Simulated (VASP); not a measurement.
## LiH: relaxation of cell and atoms with PBE

LiH:

```
Li H
1.0
     0.00000    2.14242    2.14242
     2.14242    0.00000    2.14242
     2.14242    2.14242    0.00000
Li H
1 1
Direct
  0.75000 0.75000 0.75000
  0.50000 0.50000 0.50000
```

The cell was generated, and may not be a known phase.

| Item | Value |
| --- | --- |
| Program | VASP 6.6.1 |
| Task | relaxation of cell and atoms |
| Functional | PBE |
| Potentials or basis | VASP PAW PBE potentials, release 64 (Li_sv, H) |
| Cutoff | 600 eV |
| k mesh | 10 × 10 × 10 |
| Occupations | gaussian, width 0.02 eV |
| Spin | no spin polarisation |
| Dipole correction | no |
| Further INCAR settings | ALGO = Normal; EDIFF = 1e-07; IBRION = 2; EDIFFG = -0.01; NSW = 100; ISIF = 3 |

```json
{"Pressure after relaxing": "-0.1 GPa", "Band gap on the k mesh": "4.25 eV (least direct gap 5.28 eV)"}
```

Final structure:
```
CELL_PARAMETERS angstrom
0.00000 2.14242 2.14242
2.14242 0.00000 2.14242
2.14242 2.14242 0.00000
ATOMIC_POSITIONS crystal
Li 0.75000 0.75000 0.75000
H 0.50000 0.50000 0.50000
```

Levels at points of the mesh, in eV from the valence-band top:
```
           k point  band 1  band 2  band 3  band 4  band 5  band 6
(0.00, 0.00, 0.00)  -43.31   -3.67   13.13   17.34   17.34   17.34
(0.50, 0.00, 0.00)  -43.29   -1.04    4.25   15.12   15.12   16.12
(0.50, 0.50, 0.00)  -43.28   -0.32    7.23   10.01   10.78   10.78
```

Run time: 6.8 s on 1 thread of Intel(R) Xeon(R) Platinum 8375C CPU @ 2.90GHz (Ice Lake) (shared host), peak memory 0.13 GiB.

Caveat: the cutoff is under 1.25 times the usual one of these potentials, so pressure, stress and relaxed cells hold a basis-set (Pulay) error; the relaxation stopped at its first step, so nothing moved. A k mesh can miss the band edges.
